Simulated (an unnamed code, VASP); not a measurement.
## Ba: VASP beside the unnamed code

File INCAR:

```
SYSTEM = Ba
PREC = Accurate ; ENCUT = 600
EDIFF = 1E-6 ; ISMEAR = 0
SIGMA = 0.1 ; LREAL = .FALSE.
LASPH = .TRUE. ; NELM = 80
ALGO = Normal ; ISIF = 3
LWAVE = .FALSE. ; LCHARG = .FALSE.
GGA = PE ; IBRION = 2
NSW = 80 ; EDIFFG = -0.05
```

KPOINTS

```
regular mesh
0
G
  8 8 8
  0 0 0
```

The input POSCAR:

```
Ba
1.0
   -2.0720373834      2.0720373834      1.9372622525
    2.0720373834     -2.0720373834      1.9372622525
    2.0720373834      2.0720373834     -1.9372622525
Ba
1
Direct
    0.0000000000      0.0000000000      0.0000000000
```

Input for the unnamed code:

```yaml
crystal:
  lattice:
    - [-2.0720373834, 2.0720373834, 1.9372622525]
    - [2.0720373834, -2.0720373834, 1.9372622525]
    - [2.0720373834, 2.0720373834, -1.9372622525]
  atoms:
    - { symbol: Ba, position: [0.0, 0.0, 0.0] }
basis:
  ecutwfc: 420
kpoints:
  mp_grid: { grid: [8, 8, 8] }
hamiltonian:
  xc: pbe
scf:
  occupations: { method: gaussian, width: 0.1 }
output:
  forces: true
  stress: true
  eigenvalues: true
relax:
  adjacent_minimum: "off"
  f_tol: 0.05
  max_steps: 60
  cell: { stress_tol: 0.5 }
```

Alike in both runs: task relaxation of cell and atoms; functional PBE; k mesh 8 × 8 × 8; occupations gaussian, width 0.1 eV; no spin polarisation.

```csv
,VASP,unnamed code
version,VASP 6.6.1,unnamed code
potentials or method,"VASP PAW PBE potentials, release 64 (Ba_sv), cutoff 600 eV","scalar-relativistic, plane waves, PAW"
valence electrons in the cell,10,10
```

VASP gave:

* gap on the k mesh at the Fermi level, each at its own relaxed structure (eV): none
* relaxed volume (Å³/atom): 63.43
* relaxed length of the cell vector where the two differ most in proportion (Å): 4.352

Problem. Which values does the unnamed code return?

Solution. gap on the k mesh at the Fermi level, each at its own relaxed structure (eV): none; relaxed volume (Å³/atom): 61.97; relaxed length of the cell vector where the two differ most in proportion (Å): 4.319.

A gap of «none» marks a metal or a gap that the smearing closes.

Neither program's run includes spin-orbit coupling. Noted on VASP's run: the volume moved by over 15 %.

Cost of the runs:

- unnamed code: 16 s of wall time on 1 thread (processor not recorded), started by `dft run input.yaml --threads 1 --pin off --max-ram 1331MiB --backend cpu --events-out ev --progress --plain --runs-dir out`.

Each time is that of a single run on a shared host, so it is rough. The unnamed code's time covers its whole relaxation, of 9 steps. The unnamed code was a development build. These times show the scale of the cost.
